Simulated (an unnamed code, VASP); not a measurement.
# Ti2Te: VASP beside the unnamed code

```
Ti Te
1.0
     5.87378    0.00000    0.00000
     0.00000    5.87378    0.00000
     0.00000    0.00000    5.87378
Ti Te
4 2
Direct
  0.25000 0.25000 0.25000
  0.25000 0.75000 0.75000
  0.75000 0.75000 0.25000
  0.75000 0.25000 0.75000
  0.00000 0.00000 0.00000
  0.50000 0.50000 0.50000
```

Alike in both runs: functional PBE; k mesh 4 × 4 × 4; occupations gaussian, width 0.1 eV; no spin polarisation.

The unnamed code relaxed the structure, and its values are those at the end. VASP's run is a single point on that final structure, the one shown.

|  | VASP | unnamed code |
| --- | --- | --- |
| version | VASP 6.6.1 | unnamed code |
| potentials or method | VASP PAW PBE potentials, release 64 (Ti_sv, Te) | scalar-relativistic, plane waves, PAW |
| plane-wave cutoff (eV) | 550 | 420 |
| valence electrons in the cell | 60 | 80 |

```tsv
	VASP	unnamed code	unnamed code less VASP
gap on the k mesh at the Fermi level (eV)	none	none	-
pressure (GPa)	0.3	0.3	0.00
```

A gap of «none» marks a metal or a gap that the smearing closes. VASP's potentials hold 60 valence electrons a cell and the unnamed code's 80, so a difference there can come from the potentials and not from the codes.

Neither program's run includes spin-orbit coupling.

Time and hardware:

|  | VASP | unnamed code |
| --- | --- | --- |
| wall time | not given | 42 s |
| run on | 4 cores (one MPI rank each) | 1 thread |
| processor | AMD EPYC 7R32 (Zen 2) | Intel Xeon Platinum 8488C (Sapphire Rapids) |
| launch command | `mpirun -np 4 vasp_std > vasp.out` | `dft run input.yaml --threads 1 --pin off --max-ram 2560MiB --backend cpu --events-out ev --progress --plain --runs-dir out` |

Each run was timed once on a shared host, so it is rough. The unnamed code's time covers its whole relaxation, of 8 steps. The unnamed code was a development build.
